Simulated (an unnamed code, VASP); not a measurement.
## GdMn in VASP and in the unnamed code

```
Gd Mn
1.0
     3.60925    0.00000    0.00000
     0.00000    3.60925    0.00000
     0.00000    0.00000    3.60925
Gd Mn
1 1
Direct
  0.00000 0.00000 0.00000
  0.50000 0.50000 0.50000
```

Alike in both runs: task single point; functional PBE; k mesh 8 × 8 × 8; occupations gaussian, width 0.05 eV; collinear spin; Hubbard terms Gd f U = 6.0 eV.

|  | VASP | unnamed code |
| --- | --- | --- |
| version | VASP 6.6.1 | unnamed code |
| potentials or method | VASP PAW PBE potentials, release 64 (Gd, Mn_pv) | scalar-relativistic, plane waves, PAW |
| plane-wave cutoff (eV) | 520 | 420 |
| valence electrons in the cell | 31 | 33 |

The unnamed code gave:

| Property | Result |
| --- | --- |
| gap on the k mesh at the Fermi level (eV) | none |
| pressure (GPa) | -1.8 |
| net moment per atom (μB) | 2.05 |
| size of the moment on the site where the two differ most (μB) | 7.37 |

**Question.** Which values does VASP return?

**Answer.** gap on the k mesh at the Fermi level (eV): none; pressure (GPa): -1.6; net moment per atom (μB): 2.04; size of the moment on the site where the two differ most (μB): 7.12.

Site moments also hang on the region over which each program counts them. The programs project onto different local orbitals, so the same U acts differently, and such runs can settle in different states. A gap of «none» marks a metal or a gap that the smearing closes. VASP's potentials hold 31 valence electrons a cell and the unnamed code's 33, so a difference there can come from the potentials and not from the codes. The unnamed code's warnings: filled band counts differ across k points.

Spin-orbit coupling is off throughout.

Time and hardware:

|  | VASP | unnamed code |
| --- | --- | --- |
| wall time | not given | 5 s |
| run on | 1 core | 2 threads |
| processor | virtual AMD Turin | Arm Neoverse V2 |
| launch command | `mpirun -np 1 vasp_std > vasp.out` | `dft run input.yaml --threads 2 --pin off --max-ram 2662MiB --backend cpu --events-out ev --progress --plain --runs-dir out` |

Each run was timed once on a host shared with other jobs, which can slow it. A run may also have computed things that aren't shown. The unnamed code was a development build. These times show the scale of the cost.
